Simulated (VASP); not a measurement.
# BaO: G0W0 quasiparticle levels with PBE

The system is BaO.

```
Ba O
1.0
     0.00000    2.77194    2.77194
     2.77194    0.00000    2.77194
     2.77194    2.77194    0.00000
Ba O
1 1
Direct
  0.00000 0.00000 0.00000
  0.50000 0.50000 0.50000
```

| Property | Result |
| --- | --- |
| Program | VASP 6.6.1 |
| Task | G0W0 quasiparticle levels |
| Functional | PBE |
| Potentials or basis | VASP PAW PBE potentials, release 64 (Ba_sv_GW, O_GW) |
| Cutoff | 500 eV |
| k mesh | 8 × 8 × 8 |
| Occupations | gaussian, width 0.01 eV |
| Spin | no spin polarisation |
| Dipole correction | no |
| GW scheme | G0W0 |
| GW iterations | 1 |
| Cutoff of the response function | 150 |
| Frequency points | 48 |
| Empty bands | 56 |
| Further INCAR settings | ALGO = EVGW0; EDIFF = 1e-08; NBANDS = 64 |

- Quasiparticle gap: 3.07 eV
- Least direct quasiparticle gap: 3.07 eV
- Band gap of the starting levels on the mesh: 2.05 eV
- Least direct gap of the starting levels on the mesh: 2.05 eV

Run time: 45 min on 1 thread of Intel(R) Xeon(R) Platinum 8488C (Sapphire Rapids) (shared host), peak memory 1.2 GiB.

Caveat: bands, screening cutoff and mesh are small and nothing is extrapolated, so the quasiparticle values aren't converged; spin-orbit coupling is left out, which moves the levels of the heavy elements.
